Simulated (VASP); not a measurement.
The system is SmBeB4.

```
Sm Be B
1.0
     3.14260    0.00000    0.00000
    -1.57130    2.72157    0.00000
     0.00000    0.00000    6.71822
Sm Be B
1 1 4
Direct
  0.00000 0.00000 0.50000
  0.00000 0.00000 0.00000
  0.33333 0.66667 0.74077
  0.33333 0.66667 0.25923
  0.66667 0.33333 0.74077
  0.66667 0.33333 0.25923
```

```yaml
Program: VASP 6.6.1
Task: relaxation of cell and atoms
Functional: PBE
Potentials_or_basis: VASP PAW PBE potentials, release 64 (Sm, Be, B)
Cutoff: 600 eV
k_mesh: 6 × 6 × 4
Occupations: gaussian, width 0.1 eV
Spin: no spin polarisation
```

At the start: pressure 9.8 GPa; volume 9.58 Å³/atom.

**Question.** Where does the relaxation end?

**Answer.** Over 9 steps the energy falls by 342.9 meV/atom and the volume is 9.04 Å³/atom (-5.6 %); space group P6/mmm (No. 191, to 0.05 Å).

The path:
```
step  energy change (eV)  largest force (eV/Å)  pressure (GPa)  volume (Å³)
   1              0.0000                2.4678            9.79        57.46
   2             -1.0312                1.3403          -22.77        62.46
   3             -0.8674                1.2278          -11.15        62.59
   4             -1.6107                0.9832           -5.04        58.05
   5             -1.9386                0.5243            5.87        53.47
   6             -2.0471                0.0070           -0.42        54.83
   7             -2.0471                0.0101           -0.56        54.84
   8             -2.0554                0.0187            0.01        54.57
   9             -2.0572                0.0258            0.47        54.23
```

Final structure:
```xyz
6
Lattice="3.0436 0.0000 0.0000 -1.5218 2.6359 0.0000 0.0000 0.0000 6.7595" Properties=species:S:1:pos:R:3 pbc="T T T"
Sm    0.0000    0.0000    3.3798
Be    0.0000    0.0000    0.0000
B     0.0000    1.7572    5.4158
B     0.0000    1.7572    1.3437
B     1.5218    0.8786    5.4158
B     1.5218    0.8786    1.3437
```

Caveat: the k points lie up to 0.40 Å⁻¹ apart in the final cell; the electronic state changed during the relaxation; without U or exact exchange the f levels are misplaced, which can close gaps and shift moments and volumes.

Run time: the PBE cell relaxation behind this (6 atoms in its input) took 14 min of wall time on one MPI rank of Intel Xeon 6975P-C (Granite Rapids). The command was `mpirun -np 1 vasp_std > vasp.out`. The host was shared, so the time is rough.
